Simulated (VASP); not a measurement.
Here is a VASP 6.6.1 calculation.

Contents of POSCAR:

```
TiO2
1.0
    2.7060340000     -2.7066550000      0.0000000000
    2.7060340000      2.7066550000      0.0000000000
   -2.6335310000      0.0000000000      4.7966370000
Ti O
2 4
Direct
    0.8658900000      0.1341100000      0.7500000000
    0.1341100000      0.8658900000      0.2500000000
    0.0887550000      0.3312210000      0.1671490000
    0.9112450000      0.6687790000      0.8328510000
    0.6687790000      0.9112450000      0.3328510000
    0.3312210000      0.0887550000      0.6671490000
```

Contents of INCAR.step1:

```
SYSTEM = TiO2
PREC = Accurate
ENCUT = 520
ISMEAR = -1
SIGMA = 0.05
LREAL = .False.
LASPH = .True.
NELM = 100
NBANDS = 33
GGA = PE
ALGO = Normal
EDIFF = 1E-4
LWAVE = .True.
LCHARG = .False.
```

File INCAR.step2:

```
SYSTEM = TiO2
PREC = Accurate
ENCUT = 520
EDIFF = 1E-6
ISMEAR = -1
SIGMA = 0.05
LREAL = .False.
LASPH = .True.
NELM = 100
ALGO = Normal
ISIF = 2
LWAVE = .False.
LCHARG = .False.
METAGGA = R2SCAN
LMIXTAU = .True.
NBANDS = 33
ISTART = 1
```

The input KPOINTS:

```
regular mesh
0
Gamma
  8 8 6
  0 0 0
```

Potentials or basis: VASP PAW PBE potentials, release 64 (Ti_sv, O).

The run is started by

```sh
$ cat potpaw_PBE.64/Ti_sv/POTCAR potpaw_PBE.64/O/POTCAR > POTCAR
$ cp INCAR.step1 INCAR
$ mpirun -np 1 vasp_std > vasp.out
$ cp INCAR.step2 INCAR
$ mpirun -np 1 vasp_std > vasp.out
```

Q: What does it give for the band gap on the k mesh?

A: 2.46 eV (least direct gap 2.82 eV).

Q: Estimate the largest force.

A: 0.198 eV/Å.

Stress tensor (GPa, compression positive):
```
-5.24  0.00 -0.23
 0.00 -5.28  0.00
-0.23  0.00 -5.21
```

Caveat: the cell stands under tension; the PAW data sets were made with another functional, which shifts forces and pressure a little. A k mesh can miss the band edges.

The r2SCAN single point behind this (6 atoms in its input) took 23 min on one MPI rank of Intel Xeon 8259CL. The host was shared with other jobs, which can slow a run.
